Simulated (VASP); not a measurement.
**In2O3: single point with LDA**

The system is In2O3.

```
In O
1.0
    -2.88964   -1.66833   10.19127
     2.88964   -1.66833   10.19127
     0.00000    3.33666   10.19127
In O
8 12
Direct
  0.25434 0.32435 0.34713
  0.40397 0.45245 0.38412
  0.10436 0.32508 0.20243
  0.20726 0.15099 0.93634
  0.88786 0.77377 0.76242
  0.84781 0.95260 0.99545
  0.60696 0.67891 0.74552
  0.53667 0.54588 0.57469
  0.37355 0.98542 0.35110
  0.83363 0.17818 0.59057
  0.78864 0.68415 0.12630
  0.89449 0.70900 0.30799
  0.25758 0.77387 0.82451
  0.58595 0.36236 0.92382
  0.03424 0.38882 0.65176
  0.42012 0.85782 0.89056
  0.55126 0.10602 0.41504
  0.29921 0.40351 0.79654
  0.81516 0.37597 0.09995
  0.18037 0.79733 0.41057
```

| Quantity | Value |
| --- | --- |
| Program | VASP 6.6.1 |
| Task | single point |
| Functional | LDA |
| Potentials or basis | VASP PAW LDA potentials, release 64 (In_d, O) |
| Cutoff | 520 eV |
| k mesh | 3 × 3 × 3 |
| Occupations | fermi-dirac, width 0.36 eV |
| Spin | no spin polarisation |

```json
{
  "Pressure": "-3.3 GPa",
  "Largest force": "6.342 eV/Å",
  "Band gap on the k mesh": "0.08 eV (least direct gap 0.27 eV)"
}
```

Forces in eV/Å, atoms in the order of the input:
```
In  -0.293  0.245  0.277
In  -0.129 -1.441 -0.791
In  -2.228 -0.840 -1.442
In   0.094  1.522  0.630
In   0.692  2.780  1.730
In   1.484 -0.496 -0.833
In  -3.162 -3.150 -4.505
In   2.562 -0.035  0.743
O    0.040 -0.880  1.205
O   -1.036  1.326  0.053
O    0.422 -1.050  0.062
O   -1.108  2.062 -0.262
O    0.616 -1.237 -0.580
O   -1.510  0.836 -0.665
O    0.433 -0.228  1.284
O    0.917  3.326  3.897
O    0.651 -1.019 -0.011
O    0.621  1.812  0.136
O    1.826 -0.355  1.098
O   -0.894 -3.178 -2.025
```

Stress tensor (GPa, compression positive):
```
 0.61  3.44 -1.01
 3.44 -1.65  4.61
-1.01  4.61 -8.80
```

Levels at points of the mesh, in eV from the valence-band top:
```tsv
k point	band 85	band 86	band 87	band 88	band 89	band 90	band 91	band 92
(0.00, 0.00, 0.00)	-0.72	-0.57	-0.38	-0.20	0.08	1.42	1.48	2.69
```

Run time: 74 min on 1 thread of Oxide Virtual Turin-like Processor, with other jobs on the host, peak memory 0.81 GiB.

Caveat: the k points lie up to 0.42 Å⁻¹ apart; the smearing spreads over this small gap; the atoms stand as in a frame of molecular dynamics; so wide a smearing shifts energies and pressures; semilocal functionals underestimate gaps, and a narrow one can read as zero; spin-orbit coupling is left out, which moves the levels of the heavy elements; forces of over 1 eV/Å act on the atoms, so gaps and moduli don't describe the material at rest. A k mesh can miss the band edges.
